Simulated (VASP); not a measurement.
Yb:

```
Yb
1.0
     0.00000    2.61128    2.61128
     2.61128    0.00000    2.61128
     2.61128    2.61128    0.00000
Yb
1
Cartesian
  0.0000 0.0000 0.0000
```

Base run:

* Program: VASP 6.6.1
* Functional: LDA
* Potentials or basis: VASP PAW PBE potentials, release 64 (Yb)
* Cutoff: 520 eV
* k mesh: 13 × 13 × 13
* Occupations: fermi-dirac, width 0.05 eV
* Spin: no spin polarisation

Its results: pressure -3.5 GPa.

**Question.** After a change of settings the same cell gave: pressure -4.1 GPa. Which change was it?
A. functional from LDA to PBEsol; further incar settings from ALGO = Normal; EDIFF = 1e-08; NBANDS = 18 to ALGO = Normal; EDIFF = 1e-07; NBANDS = 18
B. further incar settings from ALGO = Normal; EDIFF = 1e-08; NBANDS = 18 to ALGO = Normal; EDIFF = 1e-06; NBANDS = 18
C. functional from LDA to r2SCAN

**Answer.** B.

Caveats: the cell stands under tension; the PAW data sets were made with another functional, which shifts forces and pressure a little.

Cost: 4 timed runs behind this needed 52 s to 6.4 min of wall time each, on one MPI rank of Intel Xeon Platinum 8488C (Sapphire Rapids). Among them: LDA single point, 52 s; PBEsol single point, 2.2 min. Each time covers all that its run computed. The hosts were shared, so the times are rough.
